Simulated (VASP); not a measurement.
A run of VASP 6.6.1 is set up as follows.

INCAR

```
  ALGO = Normal
  EDIFF = 1E-6
  ENCUT = 600
  GGA = PE
  GGA_COMPAT = F
  ISIF = 2
  ISMEAR = 0
  ISPIN = 2
  LASPH = T
  LCHARG = F
  LMAXMIX = 6
  LORBIT = 11
  LREAL = F
  LWAVE = F
  MAGMOM = 4 0
  NBANDS = 22
  NELM = 200
  PREC = Accurate
  SIGMA = 0.05
```

The input KPOINTS:

```
k-points
0
Gamma
  8 8 8
```

POSCAR

```
PmS
1.0
    0.0000000000      2.8484763017      2.8484763017
    2.8484763017      0.0000000000      2.8484763017
    2.8484763017      2.8484763017      0.0000000000
Pm S
1 1
Direct
    0.0000000000      0.0000000000      0.0000000000
    0.5000000000      0.5000000000      0.5000000000
```

Potentials or basis: VASP PAW PBE potentials, release 64 (Pm, S).

Launch:

```bash
$ cat potpaw_PBE.64/Pm/POTCAR potpaw_PBE.64/S/POTCAR > POTCAR
$ mpirun -np 1 vasp_std > vasp.out
```

Question: Predict the site moments.

Answer: Pm +4.42; S -0.07 μB.

Question: Predict the pressure.

Answer: 3.0 GPa.

Question: Predict the net moment.

Answer: 4.74 μB per cell.

Caveat: the magnetic or orbital state may not be the lowest; the cell stands under pressure. The state reached can hang on the start; a lower one may exist.

The PBE single point behind this (2 atoms in its input) needed 67 s (wall time) on one MPI rank of Intel Xeon (Emerald Rapids). The host was shared, so the time is rough.
